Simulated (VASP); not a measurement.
# VSi15O32 (a cell with a defect) in VASP: single point with PBE

Aim: the single point of VSi15O32 (a cell with a defect) with PBE.

Program: VASP 6.6.1. These are calculated values, not measurements. Logs are shortened: lines on timing, memory, paths and dates and some standing lists are left out, and cuts for length are marked.

## Step 1: The cell of the first run

The cell holds a defect, 48 atoms: a = 9.906 Å, b = 9.906 Å, c = 9.906 Å, α = 119.61°, β = 119.61°, γ = 90.68°.

## Step 2: Single point, PBE

INCAR

```
ALGO = Normal
EDIFF = 1E-6
ENCUT = 520
GGA = PE
ISIF = 2
ISMEAR = -1
LASPH = T
LCHARG = T
LELF = T
LREAL = Auto
LVHAR = T
LWAVE = F
NBANDS = 162
NELECT = 264.0
NELM = 100
PREC = Accurate
SIGMA = 0.01
```

KPOINTS

```
k-points
0
Gamma
  3 3 3
```

POSCAR

```
VSi15O32
1.0
   -4.9820000000      4.9820000000      6.9630000000
    4.9820000000     -4.9820000000      6.9630000000
    4.9820000000      4.9820000000     -6.9630000000
V Si O
1 15 32
Direct
    0.1494850000      0.1494850000      0.2989700000
    0.6494850000      0.6494850000      0.2989700000
    0.6494850000      0.1494850000      0.7989700000
    0.1494850000      0.6494850000      0.7989700000
    0.5244850000      0.2255150000      0.5000000000
    0.0244850000      0.7255150000      0.5000000000
    0.0244850000      0.2255150000      0.0000000000
    0.5244850000      0.7255150000      0.0000000000
    0.6005150000      0.6005150000      0.7010300000
    0.1005150000      0.1005150000      0.7010300000
    0.1005150000      0.6005150000      0.2010300000
    0.6005150000      0.1005150000      0.2010300000
    0.4755150000      0.7744850000      0.5000000000
    0.9755150000      0.2744850000      0.5000000000
    0.9755150000      0.7744850000      0.0000000000
    0.4755150000      0.2744850000      0.0000000000
    0.1408000000      0.2090100000      0.1716800000
    0.6408000000      0.7090100000      0.1716800000
    0.6408000000      0.2090100000      0.6716800000
    0.1408000000      0.7090100000      0.6716800000
    0.5840100000      0.4123300000      0.5682100000
    0.0840100000      0.9123300000      0.5682100000
    0.0840100000      0.4123300000      0.0682100000
    0.5840100000      0.9123300000      0.0682100000
    0.7873300000      0.7191200000      0.8283200000
    0.2873300000      0.2191200000      0.8283200000
    0.2873300000      0.7191200000      0.3283200000
    0.7873300000      0.2191200000      0.3283200000
    0.5941200000      0.7658000000      0.4317900000
    0.0941200000      0.2658000000      0.4317900000
    0.0941200000      0.7658000000      0.9317900000
    0.5941200000      0.2658000000      0.9317900000
    0.4842000000      0.6558800000      0.5682100000
    0.9842000000      0.1558800000      0.5682100000
    0.9842000000      0.6558800000      0.0682100000
    0.4842000000      0.1558800000      0.0682100000
    0.5409900000      0.6092000000      0.8283200000
    0.0409900000      0.1092000000      0.8283200000
    0.0409900000      0.6092000000      0.3283200000
    0.5409900000      0.1092000000      0.3283200000
    0.3376700000      0.1659900000      0.4317900000
    0.8376700000      0.6659900000      0.4317900000
    0.8376700000      0.1659900000      0.9317900000
    0.3376700000      0.6659900000      0.9317900000
    0.5308800000      0.4626700000      0.1716800000
    0.0308800000      0.9626700000      0.1716800000
    0.0308800000      0.4626700000      0.6716800000
    0.5308800000      0.9626700000      0.6716800000
```

Potentials or basis: VASP PAW PBE potentials, release 64 (V_sv, Si, O).

The run is started by

```console
cat potpaw_PBE.64/V_sv/POTCAR potpaw_PBE.64/Si/POTCAR potpaw_PBE.64/O/POTCAR > POTCAR
mpirun -np 1 vasp_std > vasp.out
```

OUTCAR:

```text
EDIFF = 1E-6
   ENCUT = 520
   GGA = PE
   ISIF = 2
   ISMEAR = -1
   LASPH = T
   LREAL = Auto
   NELECT = 264.0
   NELM = 100
   PREC = Accurate

 ion  position               nearest neighbor table
   1  0.149  0.149  0.299-  46 1.60  17 1.60  41 1.61  30 1.61
   2  0.649  0.649  0.299-  45 1.60  18 1.60  42 1.61  29 1.61   8 3.08  16 3.08   6 3.08  13 3.08

   3  0.649  0.149  0.799-  48 1.60  19 1.60  43 1.61  32 1.61   5 3.08  13 3.08   7 3.08  16 3.08

   4  0.149  0.649  0.799-  47 1.60  20 1.60  44 1.61  31 1.61   6 3.08  14 3.08   8 3.08  15 3.08
[... 51 lines left out ...]
  47  0.031  0.463  0.672-   4 1.60  14 1.61
  48  0.531  0.963  0.672-   3 1.60  13 1.61

  LATTYP: Found a body centered tetragonal cell.
 ALAT       =     9.9640000000
 C/A-ratio  =     1.3976314733

  Lattice vectors:

 A1 = (  -4.9820000000,   4.9820000000,   6.9630000000)
 A2 = (   4.9820000000,  -4.9820000000,   6.9630000000)
 A3 = (   4.9820000000,   4.9820000000,  -6.9630000000)

Analysis of symmetry for initial positions (statically):
=====================================================================
 Subroutine PRICEL returns:
 Original cell was already a primitive cell.

 Routine SETGRP: Setting up the symmetry group for a
 body centered tetragonal supercell.

 Subroutine GETGRP returns: Found  2 space group operations
 (whereof  2 operations were pure point group operations)
 out of a pool of 16 trial point group operations.

The static configuration has the point symmetry C_2 .

Analysis of symmetry for dynamics (positions and initial velocities):
=====================================================================
 Subroutine PRICEL returns:
 Original cell was already a primitive cell.

 Routine SETGRP: Setting up the symmetry group for a
 body centered tetragonal supercell.

 Subroutine GETGRP returns: Found  2 space group operations
 (whereof  2 operations were pure point group operations)
 out of a pool of 16 trial point group operations.

The dynamic configuration has the point symmetry C_2 .

 Subroutine INISYM returns: Found  2 space group operations
 (whereof  2 operations are pure point group operations),
 and found     1 'primitive' translations

----------------------------------------------------------------------------------------
[... 172 lines left out ...]
   EDIFFG = 0.1E-04   stopping-criterion for IOM
   NSW    =      0    number of steps for IOM
   IBRION =     -1    ionic relax: 0-MD 1-quasi-New 2-CG
   NFREE  =      0    steps in history (QN), initial steepest desc. (CG)
   ISIF   =      2    stress and relaxation
   ISYM   =      2    0-nonsym 1-usesym 2-fastsym
   POTIM  = 0.5000    time-step for ionic-motion
   TEBEG  =    0.0;   TEEND  =   0.0 temperature during run
   PSTRESS=    0.0 pullay stress
   NELECT =     264.0000    total number of electrons
   NUPDOWN=      -1.0000    fix difference up-down
   EMIN   =  10.00;   EMAX   =-10.00  energy-range for DOS
   EFERMI =   0.00;   METHOD = LEGACY
   ISMEAR =    -1;   SIGMA  =   0.01  broadening in eV -4-tet -1-fermi 0-gaus
   EFERMI_NEDOS =   21; number of points for ismear=-14 and -15
   IALGO  =     38    algorithm
   IMIX   =      4    mixing-type and parameters
     AMIX     =   0.40;   BMIX     =  1.00
     AMIX_MAG =   1.60;   BMIX_MAG =  1.00
  volume/ion in A,a.u.               =      14.40        97.19
  Fermi-wavevector in a.u.,A,eV,Ry     =   1.187740  2.244504 19.194110  1.410727
  Thomas-Fermi vector in A             =   2.323885
   LORBIT       =      0    0 simple, 1 ext, 2 COOP (PROOUT), +10 PAW based schemes
   GGA     = PE    functional components
   LHFCALC =     F    Hartree Fock is set to
   AEXX    =    0.0000 exact exchange contribution
   IVDW    =     0    specifies the selected vdW correction
   LEPSILON=     F    determine dielectric tensor
   LRPA    =     F    only Hartree local field effects (RPA)
 non-spin polarized calculation
  energy-cutoff  :      520.00
  volume of cell :      691.30
 maximum number of plane-waves:     18666
 NGX is ok and might be reduce to    80

 number of electron     263.9999994 magnetization

 Free energy of the ion-electron system (eV)
  ---------------------------------------------------
  ext. energy  EPLUGINS =         0.00000000
  ---------------------------------------------------
  free energy    TOTEN  =      -381.82398092 eV

  energy without entropy =     -381.82398092  energy(sigma->0) =     -381.82398092

 E-fermi :   0.5858     XC(G=0):  -8.3788

 val. band max:        0.3364906675   @ k =   0.0000   0.0000   0.0000
 cond. band min:       2.7231701759   @ k =   0.0000  -0.3333  -0.3333
 fundamental gap:      2.3866795084
 Fermi energy:         0.5857582448

 k-point     1 :       0.0000    0.0000    0.0000
  band No.  band energies     occupation
      1     -64.9607      2.00000
      2     -39.1649      2.00000
      3     -39.0819      2.00000
      4     -39.0710      2.00000
      5     -19.5647      2.00000
      6     -19.1809      2.00000
[... 1459 lines left out ...]
    143       8.1271      0.00000
    144       9.1255      0.00000
 [bands above 144 left out]

------------------------ aborting loop because EDIFF is reached ----------------------------------------

  FORCE on cell =-STRESS in cart. coord.  units (eV):
  Direction    XX          YY          ZZ          XY          YZ          ZX
  --------------------------------------------------------------------------------------
  -------------------------------------------------------------------------------------
  Total       32.2106927     32.2106927     34.8622958     -0.0151333      0.6729017     -0.6729107
  in kB       74.6529224     74.6529224     80.7983949     -0.0350737      1.5595467     -1.5595676
  external PRESSURE =      76.7014132 kB  Pullay stress =       0.0000000 kB

 VOLUME and BASIS-vectors are now :
 -----------------------------------------------------------------------------
  energy-cutoff  :      520.00
  volume of cell :      691.30
      direct lattice vectors                 reciprocal lattice vectors
    -4.982000000  4.982000000  6.963000000     0.000000000  0.100361301  0.071808129
     4.982000000 -4.982000000  6.963000000     0.100361301  0.000000000  0.071808129
     4.982000000  4.982000000 -6.963000000     0.100361301  0.100361301  0.000000000

 POSITION                                       TOTAL-FORCE (eV/Angst)
 -----------------------------------------------------------------------------------
      1.48947      1.48947      0.00000         0.286032      0.286032      0.000000
      1.48947      1.48947      6.96300         0.104174      0.104174      0.000000
      1.48947      6.47147      0.00000         0.282105     -0.006319     -0.545487
      6.47147      1.48947      0.00000        -0.006319      0.282105      0.545487
      1.00153      3.98047      1.74075        -0.671437      2.157126      2.051104
      5.98353     -1.00153      1.74075        -0.044361     -0.048036     -0.158123
[... 40 lines left out ...]
      5.49749      1.19513     -1.24032        -0.348222     -0.084045     -0.413364
      5.49749      1.19513      5.72268         0.206933     -0.074996     -0.243973
 -----------------------------------------------------------------------------------
    total drift:                                0.000033      0.000041     -0.000001

  FREE ENERGIE OF THE ION-ELECTRON SYSTEM (eV)
  ---------------------------------------------------
  free  energy   TOTEN  =      -381.8239809218 eV

  energy  without entropy=     -381.8239809218  energy(sigma->0) =     -381.82398092
```

It took 43 min on 1 thread of AMD EPYC 9R45 (Zen 5), shared host; peak memory 1.4 GiB.

Results:

```
Free energy   : -381.8240 eV
Largest force : 3.736 eV/Å
```

Forces on the atoms (eV/Å):
```
V    0.286  0.286  0.000
Si   0.104  0.104  0.000
Si   0.282 -0.006 -0.545
Si  -0.006  0.282  0.545
Si  -0.671  2.157  2.051
Si  -0.044 -0.048 -0.158
Si  -0.545 -2.624  1.253
Si  -0.022  0.328 -0.131
Si   0.332 -0.456 -0.042
Si  -0.456  0.332  0.042
Si   0.248  0.248  0.000
Si  -0.555 -0.555  0.000
Si  -0.048 -0.044  0.158
Si   2.157 -0.671 -2.051
Si  -2.624 -0.545 -1.253
Si   0.328 -0.022  0.131
O   -0.812 -1.586  3.284
O   -0.096  0.006  0.473
O   -0.084 -0.348  0.413
O   -0.075  0.207  0.244
O   -0.391 -0.224 -0.118
O    0.044 -0.155  0.518
O   -0.369  0.202  0.015
O    0.041 -0.035  0.502
O    0.353  0.342  0.726
O    0.039 -0.324  0.321
O    0.078 -0.295  0.324
O   -0.055  0.402  0.821
O    0.205  0.065  0.329
O    3.526 -0.324 -0.162
O    0.874  0.024  0.164
O   -0.089  0.090  0.513
O   -0.155  0.044 -0.518
O   -0.224 -0.391  0.118
O    0.202 -0.369 -0.015
O   -0.035  0.041 -0.502
O   -0.324  0.039 -0.321
O    0.342  0.353 -0.726
O   -0.295  0.078 -0.324
O    0.402 -0.055 -0.821
O   -0.324  3.526  0.162
O    0.065  0.205 -0.329
O    0.024  0.874 -0.164
O    0.090 -0.089 -0.513
O    0.006 -0.096 -0.473
O   -1.586 -0.812 -3.284
O   -0.348 -0.084 -0.413
O    0.207 -0.075 -0.244
```

Levels at points of the mesh, in eV from the Fermi level:
| k point | band 129 | band 130 | band 131 | band 132 | band 133 | band 134 | band 135 | band 136 |
| --- | --- | --- | --- | --- | --- | --- | --- | --- |
| (0.00, 0.00, 0.00) | -0.54 | -0.41 | -0.41 | -0.25 | 2.14 | 2.29 | 3.80 | 3.95 |

Caveat: the cell carries a net charge on a neutralising background, which shifts energy and pressure; the cell is charged against a uniform background, so pressure and absolute levels hang on convention.
